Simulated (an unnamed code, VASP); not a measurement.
Ca in VASP and in the unnamed code

```
Ca
1.0
     0.00000    2.78350    2.78350
     2.78350    0.00000    2.78350
     2.78350    2.78350    0.00000
Ca
1
Cartesian
  0.0000 0.0000 0.0000
```

Alike in both runs: task single point; functional r2SCAN; k mesh 10 × 10 × 10; no spin polarisation.

```csv
,VASP,unnamed code
version,VASP 6.6.1,unnamed code
potentials or method,"VASP PAW PBE potentials, release 64 (Ca_sv)","plane waves (500 eV) with PAW, scalar-relativistic"
plane-wave cutoff (eV),520,500
occupations,"methfessel-paxton of order 1, width 0.2 eV","cold, width 0.2 eV"
valence electrons in the cell,10,10
```

|  | VASP | unnamed code | unnamed code less VASP |
| --- | --- | --- | --- |
| pressure (GPa) | 0.0 | 0.0 | -0.04 |

VASP's potentials were made for PBE, not for r2SCAN.

Cost of the runs:

|  | VASP | unnamed code |
| --- | --- | --- |
| wall time | not given | 1.5 s |
| run on | 1 core | 2 threads |
| processor | Intel Xeon 8259CL | Arm Neoverse V1 |
| launch command | `mpirun -np 1 vasp_std > vasp.out` | `dft run input.yaml --threads 2 --pin off --max-ram 5120MiB --backend cpu --events-out ev --progress --plain --runs-dir out` |

Each time is that of a single run on a shared host, so it is rough. A time includes anything else that the run computed. The unnamed code was a development build.
